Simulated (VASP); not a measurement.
Here is a VASP 6.6.1 calculation.

The input POSCAR:

```
Ba
1.0
    2.0967758996     -3.6327008697      0.0000000000
    2.0967758996      3.6327008697      0.0000000000
    0.0000000000      0.0000000000      3.8132263710
Ba
1
Direct
    0.0000000000      0.0000000000      0.0000000000
```

File INCAR.step1:

```
ALGO = Normal
EDIFF = 1E-4
ENCUT = 520
GGA = PE
ISMEAR = 0
LASPH = T
LCHARG = F
LREAL = F
LWAVE = T
NBANDS = 11
NELM = 100
PREC = Accurate
SIGMA = 0.1
```

INCAR.step2

```
ALGO = Normal
EDIFF = 1E-6
ENCUT = 520
ISIF = 2
ISMEAR = 0
ISTART = 1
LASPH = T
LCHARG = F
LMIXTAU = T
LREAL = F
LWAVE = F
METAGGA = R2SCAN
NBANDS = 11
NELM = 100
PREC = Accurate
SIGMA = 0.1
```

Contents of KPOINTS:

```
k-points
0
Gamma
  12 12 12
```

Potentials or basis: VASP PAW PBE potentials, release 64 (Ba_sv).

Run with:

```bash
$ cat potpaw_PBE.64/Ba_sv/POTCAR > POTCAR
$ cp INCAR.step1 INCAR
$ mpirun -np 1 vasp_std > vasp.out
$ cp INCAR.step2 INCAR
$ mpirun -np 1 vasp_std > vasp.out
```

Task: Predict the pressure.

Result: 0.7 GPa.

Task: Estimate the band gap on the k mesh.

Result: Zero (bands 5 and 6 overlap by 0.72 eV).

Stress tensor (GPa, compression positive):
```
0.66 0.00 0.00
0.00 0.65 0.00
0.00 0.00 0.76
```

Caveat: the PAW data sets were made with another functional, which shifts forces and pressure a little; spin-orbit coupling is left out, which moves the levels of the heavy elements.

The r2SCAN single point behind this needed 2.9 min on one MPI rank of Intel Xeon 6975P-C (Granite Rapids). The host was shared with other jobs.
